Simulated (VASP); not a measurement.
# NaI (P6_3/mmc) in VASP: settings compared

Aim: see how the results for NaI move with the level of theory and the settings. Levels: PBE, r2SCAN, PBEsol. Tasks: single point, relaxation of cell and atoms.

All numbers are computed with VASP 6.6.1; they aren't measurements. Logs are shortened: lines on timing, memory, paths and dates and some standing lists are left out, and cuts for length are marked.

## Step 1: The cell of the first run

Symmetry: P6_3/mmc, No. 194, hexagonal system. The conventional cell has a = 5.468 Å, b = 5.468 Å, c = 6.529 Å, α = 90.00°, β = 90.00°, γ = 120.00°. Within 4.2 Å of Na (site symmetry -6m2) lie 5 I at 3.16 to 3.26 Å. I (site symmetry -6m2) has 5 Na at 3.16 to 3.26 Å within 4.2 Å.

## Step 2: Single point, PBE

The input, INCAR:

```
PREC = Accurate ; ENCUT = 520
EDIFF = 1E-6 ; ISMEAR = -1
SIGMA = 0.02 ; LREAL = False
LASPH = True ; NELM = 100
ALGO = Normal ; ISIF = 2
LWAVE = False ; LCHARG = False
GGA = PE ; NBANDS = 22
```

The input, KPOINTS:

```
Automatic mesh
0
Gamma
  6 6 4
```

The input, POSCAR:

```
NaI
1.0
    5.4678343697      0.0000000000      0.0000000000
   -2.7339171848      4.7352834678      0.0000000000
    0.0000000000      0.0000000000      6.5291243091
Na I
2 2
Direct
    0.3333333333      0.6666666667      0.2500000000
    0.6666666667      0.3333333333      0.7500000000
    0.6666666667      0.3333333333      0.2500000000
    0.3333333333      0.6666666667      0.7500000000
```

Potentials or basis: VASP PAW PBE potentials, release 64 (Na_pv, I).

On the command line:

```console
> cat potpaw_PBE.64/Na_pv/POTCAR potpaw_PBE.64/I/POTCAR > POTCAR
> mpirun -np 1 vasp_std > vasp.out
```

OUTCAR:

```text
PREC = Accurate
   ENCUT = 520
   EDIFF = 1E-6
   ISMEAR = -1
   LREAL = False
   LASPH = True
   NELM = 100
   ISIF = 2
   GGA = PE

 ion  position               nearest neighbor table
   1  0.333  0.667  0.250-   3 3.16   3 3.16   3 3.16
   2  0.667  0.333  0.750-   4 3.16   4 3.16   4 3.16
   3  0.667  0.333  0.250-   1 3.16   1 3.16   1 3.16
   4  0.333  0.667  0.750-   2 3.16   2 3.16   2 3.16

  LATTYP: Found a hexagonal cell.
 ALAT       =     5.4678343697
 C/A-ratio  =     1.1940969436

  Lattice vectors:

 A1 = (   5.4678343697,   0.0000000000,   0.0000000000)
 A2 = (  -2.7339171848,   4.7352834678,   0.0000000000)
 A3 = (   0.0000000000,   0.0000000000,   6.5291243091)

Analysis of symmetry for initial positions (statically):
=====================================================================
 Subroutine PRICEL returns:
 Original cell was already a primitive cell.

 Routine SETGRP: Setting up the symmetry group for a
 hexagonal supercell.

 Subroutine GETGRP returns: Found 24 space group operations
 (whereof 12 operations were pure point group operations)
 out of a pool of 24 trial point group operations.

The static configuration has the point symmetry D_3d.
 The point group associated with its full space group is D_6h.

Analysis of symmetry for dynamics (positions and initial velocities):
=====================================================================
 Subroutine PRICEL returns:
 Original cell was already a primitive cell.

 Routine SETGRP: Setting up the symmetry group for a
 hexagonal supercell.

 Subroutine GETGRP returns: Found 24 space group operations
 (whereof 12 operations were pure point group operations)
 out of a pool of 24 trial point group operations.

The dynamic configuration has the point symmetry D_3d.
 The point group associated with its full space group is D_6h.

 Subroutine INISYM returns: Found 24 space group operations
 (whereof 12 operations are pure point group operations),
 and found     1 'primitive' translations

----------------------------------------------------------------------------------------

                                     Primitive cell

  volume of cell :     169.0504

  direct lattice vectors                    reciprocal lattice vectors
     5.467834370  0.000000000  0.000000000     0.182887764  0.105590300  0.000000000
    -2.733917185  4.735283468  0.000000000     0.000000000  0.211180599  0.000000000
     0.000000000  0.000000000  6.529124309     0.000000000  0.000000000  0.153159896

  length of vectors
     5.467834370  5.467834370  6.529124309     0.211180599  0.211180599  0.153159896

  position of ions in fractional coordinates (direct lattice)
     0.333333333  0.666666667  0.250000000
     0.666666667  0.333333333  0.750000000
     0.666666667  0.333333333  0.250000000
     0.333333333  0.666666667  0.750000000

  ion indices of the primitive-cell ions
   primitive index   ion index
                 1           1
                 2           2
                 3           3
                 4           4

----------------------------------------------------------------------------------------

 KPOINTS: Automatic mesh

Automatic generation of k-mesh.
 Grid dimensions read from file:
 generate k-points for:    6    6    4

 Generating k-lattice:

  Cartesian coordinates                     Fractional coordinates (reciprocal lattice)
     0.030481294  0.017598383  0.000000000     0.166666667  0.000000000  0.000000000
     0.000000000  0.035196767  0.000000000     0.000000000  0.166666667  0.000000000
     0.000000000  0.000000000  0.038289974     0.000000000  0.000000000  0.250000000

  Length of vectors
     0.035196767  0.035196767  0.038289974

  Shift w.r.t. Gamma in fractional coordinates (k-lattice)
     0.000000000  0.000000000  0.000000000

 Subroutine IBZKPT returns following result:
 ===========================================

 Found     21 irreducible k-points:

 Following reciprocal coordinates:
            Coordinates               Weight
  0.000000  0.000000  0.000000      1.000000
  0.166667  0.000000  0.000000      6.000000
  0.333333  0.000000  0.000000      6.000000
  0.500000  0.000000  0.000000      3.000000
  0.166667  0.166667  0.000000      6.000000
  0.333333  0.166667  0.000000     12.000000
[... 13 lines left out ...]
  0.333333  0.166667  0.500000     12.000000
  0.333333  0.333333  0.500000      2.000000
   k-points           NKPTS =     21   k-points in BZ     NKDIM =     21   number of bands    NBANDS=     22
   number of dos      NEDOS =    301   number of ions     NIONS =      4
   total plane-waves  NPLWV =  88200
   dimension x,y,z NGX =    42 NGY =   42 NGZ =   50
   dimension x,y,z NGXF=    84 NGYF=   84 NGZF=  100
   ions per type =               2   2
   NGX,Y,Z   is equivalent  to a cutoff of  12.77, 12.77, 12.73 a.u.
   NGXF,Y,Z  is equivalent  to a cutoff of  25.54, 25.54, 25.46 a.u.
 SYSTEM =  unknown system
   PREC   = accura    normal or accurate (medium, high low for compatibility)
   ISTART =      0    job   : 0-new  1-cont  2-samecut
   ICHARG =      2    charge: 1-file 2-atom 10-const
   ISPIN  =      1    spin polarized calculation?
   LNONCOLLINEAR =      F non collinear calculations
   LSORBIT =      F    spin-orbit coupling
   LASPH  =      T    aspherical Exc in radial PAW
   ENCUT  =  520.0 eV  38.22 Ry    6.18 a.u.  10.17 10.17 12.14*2*pi/ulx,y,z
   NELM   =    100;   NELMIN=  2; NELMDL= -5     # of ELM steps
   EDIFF  = 0.1E-05   stopping-criterion for ELM
   LREAL  =      F    real-space projection
   EDIFFG = 0.1E-04   stopping-criterion for IOM
   NSW    =      0    number of steps for IOM
   IBRION =     -1    ionic relax: 0-MD 1-quasi-New 2-CG
   NFREE  =      0    steps in history (QN), initial steepest desc. (CG)
   ISIF   =      2    stress and relaxation
   ISYM   =      2    0-nonsym 1-usesym 2-fastsym
   POTIM  = 0.5000    time-step for ionic-motion
   TEBEG  =    0.0;   TEEND  =   0.0 temperature during run
   PSTRESS=    0.0 pullay stress
   NELECT =      28.0000    total number of electrons
   NUPDOWN=      -1.0000    fix difference up-down
   EMIN   =  10.00;   EMAX   =-10.00  energy-range for DOS
   EFERMI =   0.00;   METHOD = LEGACY
   ISMEAR =    -1;   SIGMA  =   0.02  broadening in eV -4-tet -1-fermi 0-gaus
   EFERMI_NEDOS =   21; number of points for ismear=-14 and -15
   IALGO  =     38    algorithm
   IMIX   =      4    mixing-type and parameters
     AMIX     =   0.40;   BMIX     =  1.00
     AMIX_MAG =   1.60;   BMIX_MAG =  1.00
  volume/ion in A,a.u.               =      42.26       285.20
  Fermi-wavevector in a.u.,A,eV,Ry     =   0.899060  1.698977 10.997714  0.808309
  Thomas-Fermi vector in A             =   2.021847
   LORBIT       =      0    0 simple, 1 ext, 2 COOP (PROOUT), +10 PAW based schemes
   GGA     = PE    functional components
   LHFCALC =     F    Hartree Fock is set to
   AEXX    =    0.0000 exact exchange contribution
   IVDW    =     0    specifies the selected vdW correction
   LEPSILON=     F    determine dielectric tensor
   LRPA    =     F    only Hartree local field effects (RPA)
 non-spin polarized calculation
  energy-cutoff  :      520.00
  volume of cell :      169.05
 maximum number of plane-waves:      4568
 NGX is ok and might be reduce to    42

 number of electron      28.0000008 magnetization

 Free energy of the ion-electron system (eV)
  ---------------------------------------------------
  ext. energy  EPLUGINS =         0.00000000
  ---------------------------------------------------
  free energy    TOTEN  =       -10.67091013 eV

  energy without entropy =      -10.67091013  energy(sigma->0) =      -10.67091013

 E-fermi :  -0.0214     XC(G=0):  -6.6604

 val. band max:       -0.4963053480   @ k =   0.0000   0.0000   0.0000
 cond. band min:       3.0191724232   @ k =   0.0000   0.0000   0.0000
 fundamental gap:      3.5154777713
 Fermi energy:        -0.0214469832

 k-point     1 :       0.0000    0.0000    0.0000
  band No.  band energies     occupation
      1     -22.9994      2.00000
      2     -22.9994      2.00000
      3     -22.9980      2.00000
      4     -22.9980      2.00000
      5     -22.9960      2.00000
      6     -22.9926      2.00000
[... 14 lines left out ...]
     21       7.3880      0.00000
     22       7.3880      0.00000

 k-point     2 :       0.1667    0.0000    0.0000
  band No.  band energies     occupation
      1     -22.9995      2.00000
      2     -22.9994      2.00000
      3     -22.9983      2.00000
      4     -22.9980      2.00000
      5     -22.9958      2.00000
      6     -22.9928      2.00000
[... 14 lines left out ...]
     21       7.1211      0.00000
     22       7.7072      0.00000

 k-point     3 :       0.3333    0.0000    0.0000
  band No.  band energies     occupation
      1     -22.9999      2.00000
      2     -22.9996      2.00000
      3     -22.9989      2.00000
      4     -22.9980      2.00000
      5     -22.9953      2.00000
      6     -22.9933      2.00000
[... 14 lines left out ...]
     21       7.5182      0.00000
     22       8.3465      0.00000

 k-point     4 :       0.5000    0.0000    0.0000
  band No.  band energies     occupation
      1     -23.0000      2.00000
      2     -22.9997      2.00000
      3     -22.9992      2.00000
      4     -22.9980      2.00000
      5     -22.9949      2.00000
      6     -22.9937      2.00000
[... 14 lines left out ...]
     21       8.5987      0.00000
     22       8.7505      0.00000

 k-point     5 :       0.1667    0.1667    0.0000
  band No.  band energies     occupation
      1     -22.9997      2.00000
      2     -22.9996      2.00000
      3     -22.9987      2.00000
      4     -22.9980      2.00000
      5     -22.9955      2.00000
      6     -22.9932      2.00000
[... 342 lines left out ...]
 k-point    19 :       0.1667    0.1667    0.5000
  band No.  band energies     occupation
      1     -22.9996      2.00000
      2     -22.9996      2.00000
      3     -22.9988      2.00000
      4     -22.9988      2.00000
      5     -22.9941      2.00000
      6     -22.9941      2.00000
[... 14 lines left out ...]
     21       7.2342      0.00000
     22       7.2342      0.00000

 k-point    20 :       0.3333    0.1667    0.5000
  band No.  band energies     occupation
      1     -23.0001      2.00000
      2     -23.0001      2.00000
      3     -22.9989      2.00000
      4     -22.9989      2.00000
      5     -22.9939      2.00000
      6     -22.9939      2.00000
[... 14 lines left out ...]
     21       7.7248      0.00000
     22       7.7248      0.00000

 k-point    21 :       0.3333    0.3333    0.5000
  band No.  band energies     occupation
      1     -23.0002      2.00000
      2     -23.0002      2.00000
      3     -22.9990      2.00000
      4     -22.9990      2.00000
      5     -22.9938      2.00000
      6     -22.9938      2.00000
[... 14 lines left out ...]
     21       7.8939      0.00000
     22       7.8939      0.00000

------------------------ aborting loop because EDIFF is reached ----------------------------------------

  FORCE on cell =-STRESS in cart. coord.  units (eV):
  Direction    XX          YY          ZZ          XY          YZ          ZX
  --------------------------------------------------------------------------------------
  -------------------------------------------------------------------------------------
  Total        0.0245892      0.0245892      0.0020078      0.0000000      0.0000000      0.0000000
  in kB        0.2330440      0.2330440      0.0190289      0.0000000      0.0000000      0.0000000
  external PRESSURE =       0.1617057 kB  Pullay stress =       0.0000000 kB

 VOLUME and BASIS-vectors are now :
 -----------------------------------------------------------------------------
  energy-cutoff  :      520.00
  volume of cell :      169.05
      direct lattice vectors                 reciprocal lattice vectors
     5.467834370  0.000000000  0.000000000     0.182887764  0.105590300  0.000000000
    -2.733917185  4.735283468  0.000000000     0.000000000  0.211180599  0.000000000
     0.000000000  0.000000000  6.529124309     0.000000000  0.000000000  0.153159896

 POSITION                                       TOTAL-FORCE (eV/Angst)
 -----------------------------------------------------------------------------------
     -0.00000      3.15686      1.63228         0.000000      0.000000      0.000000
      2.73392      1.57843      4.89684        -0.000000     -0.000000      0.000000
      2.73392      1.57843      1.63228         0.000000      0.000000      0.000000
     -0.00000      3.15686      4.89684        -0.000000     -0.000000      0.000000
 -----------------------------------------------------------------------------------
    total drift:                               -0.000000      0.000000     -0.000000

  FREE ENERGIE OF THE ION-ELECTRON SYSTEM (eV)
  ---------------------------------------------------
  free  energy   TOTEN  =       -10.6709101332 eV

  energy  without entropy=      -10.6709101332  energy(sigma->0) =      -10.67091013
```

Wall time 2 min (1 thread of Intel Xeon 8259CL, shared host); peak memory 0.3 GiB.

What came out:

```yaml
Free_energy: -10.6709 eV
Pressure: 0.0 GPa
Band_gap_on_the_k_mesh: 3.52 eV
```

Caveat: spin-orbit coupling is left out, which moves the levels of the heavy elements. A k mesh can miss the band edges.

## Step 3: Single point, r2SCAN

This run uses another cell than the first one, of 41.05 Å³/atom.

The input, POSCAR:

```
NaI
1.0
    5.4164419447      0.0000000000      0.0000000000
   -2.7082209723      4.6907763222      0.0000000000
    0.0000000000      0.0000000000      6.4622147437
Na I
2 2
Direct
    0.3333333333      0.6666666667      0.2500000000
    0.6666666667      0.3333333333      0.7500000000
    0.6666666667      0.3333333333      0.2500000000
    0.3333333333      0.6666666667      0.7500000000
```

The input, INCAR.step1:

```
SYSTEM = NaI
PREC = Accurate
ENCUT = 520
ISMEAR = -1
SIGMA = 0.02
LREAL = .False.
LASPH = .True.
NELM = 100
NBANDS = 22
GGA = PE
ALGO = Normal
EDIFF = 1E-4
LWAVE = .True.
LCHARG = .False.
```

The input, INCAR.step2:

```
SYSTEM = NaI
PREC = Accurate
ENCUT = 520
EDIFF = 1E-7
ISMEAR = -1
SIGMA = 0.02
LREAL = .False.
LASPH = .True.
NELM = 100
ALGO = Normal
ISIF = 2
LWAVE = .False.
LCHARG = .False.
METAGGA = R2SCAN
LMIXTAU = .True.
NBANDS = 22
ISTART = 1
```

The input, KPOINTS:

```
Automatic mesh
0
Gamma
  6 6 4
  0 0 0
```

Potentials or basis: VASP PAW PBE potentials, release 64 (Na_pv, I).

On the command line:

```console
> cat potpaw_PBE.64/Na_pv/POTCAR potpaw_PBE.64/I/POTCAR > POTCAR
> cp INCAR.step1 INCAR
> mpirun -np 1 vasp_std > vasp.out
> cp INCAR.step2 INCAR
> mpirun -np 1 vasp_std > vasp.out
```

Run time: 7.4 min. Hardware: 1 thread of Intel Xeon 8259CL, shared host; peak memory 0.32 GiB.

The run converged. Its results:

| Item | Value |
| --- | --- |
| Free energy | -61.9643 eV |
| Pressure | -0.1 GPa |
| Band gap on the k mesh | 4.19 eV |

Levels at points of the mesh, in eV from the valence-band top:
| k point | band 11 | band 12 | band 13 | band 14 | band 15 | band 16 | band 17 | band 18 |
| --- | --- | --- | --- | --- | --- | --- | --- | --- |
| (0.00, 0.00, 0.00) | -0.94 | -0.39 | -0.39 | 0.00 | 4.19 | 5.41 | 7.38 | 7.38 |
| (0.50, 0.00, 0.00) | -1.18 | -0.96 | -0.64 | -0.31 | 5.56 | 6.19 | 6.97 | 7.47 |
| (0.00, 0.00, 0.50) | -0.68 | -0.68 | -0.68 | -0.68 | 5.68 | 5.68 | 7.24 | 7.24 |
| (0.50, 0.00, 0.50) | -0.80 | -0.80 | -0.30 | -0.30 | 5.86 | 5.86 | 7.74 | 7.74 |

Caveat: the PAW data sets were made with another functional, which shifts forces and pressure a little; spin-orbit coupling is left out, which moves the levels of the heavy elements. A k mesh can miss the band edges.

## Step 4: Single point, r2SCAN

This run uses another cell than the first one, of 41.05 Å³/atom.

POSCAR is that of step 3.

The input, INCAR.step1:

```
SYSTEM = NaI
ALGO     = Normal         ! electronic algorithm
EDIFF    = 1E-4           ! SCF threshold, eV
ENCUT    = 520            ! plane-wave cutoff, eV
GGA      = PE             ! functional
ISMEAR   = 0              ! smearing method
LASPH    = .TRUE.         ! aspherical terms in the spheres
LCHARG   = .FALSE.        ! write CHGCAR
LREAL    = .FALSE.        ! projectors in reciprocal space
LWAVE    = .TRUE.         ! write WAVECAR
NBANDS   = 22             ! bands
NELM     = 100            ! most SCF steps
PREC     = Accurate       ! precision mode
SIGMA    = 0.01           ! smearing width, eV
```

The input, INCAR.step2:

```
SYSTEM = NaI
ALGO     = Normal         ! electronic algorithm
EDIFF    = 1E-6           ! SCF threshold, eV
ENCUT    = 520            ! plane-wave cutoff, eV
ISIF     = 2              ! what is computed and relaxed
ISMEAR   = 0              ! smearing method
ISTART   = 1            
LASPH    = .TRUE.         ! aspherical terms in the spheres
LCHARG   = .TRUE.         ! write CHGCAR
LELF     = .TRUE.         ! ELF
LMIXTAU  = .TRUE.       
LREAL    = .FALSE.        ! projectors in reciprocal space
LVHAR    = .TRUE.       
LWAVE    = .FALSE.        ! write WAVECAR
METAGGA  = R2SCAN         ! meta-GGA
NBANDS   = 22             ! bands
NELM     = 100            ! most SCF steps
PREC     = Accurate       ! precision mode
SIGMA    = 0.01           ! smearing width, eV
```

The input, KPOINTS:

```
k-points
0
G
  6 6 4
  0 0 0
```

On the command line:

```console
> cat potpaw_PBE.64/Na_pv/POTCAR potpaw_PBE.64/I/POTCAR > POTCAR
> cp INCAR.step1 INCAR
> mpirun -np 1 vasp_std > vasp.out
> cp INCAR.step2 INCAR
> mpirun -np 1 vasp_std > vasp.out
```

Run time: 5.8 min. Hardware: 1 thread of Intel Xeon 8259CL, shared host; peak memory 0.32 GiB.

Results (log left out):

```yaml
Free_energy: -61.9643 eV
Pressure: -0.1 GPa
Band_gap_on_the_k_mesh: 4.19 eV
```

Levels at points of the mesh, in eV from the valence-band top:
```csv
k point,band 11,band 12,band 13,band 14,band 15,band 16,band 17,band 18
"(0.00, 0.00, 0.00)",-0.94,-0.39,-0.39,0.00,4.19,5.41,7.38,7.38
"(0.50, 0.00, 0.00)",-1.18,-0.96,-0.64,-0.31,5.56,6.19,6.97,7.47
"(0.00, 0.00, 0.50)",-0.68,-0.68,-0.68,-0.68,5.68,5.68,7.24,7.24
"(0.50, 0.00, 0.50)",-0.80,-0.80,-0.30,-0.30,5.86,5.86,7.74,7.74
```

Caveat: the PAW data sets were made with another functional, which shifts forces and pressure a little; spin-orbit coupling is left out, which moves the levels of the heavy elements.

[end of part 1 of 2]
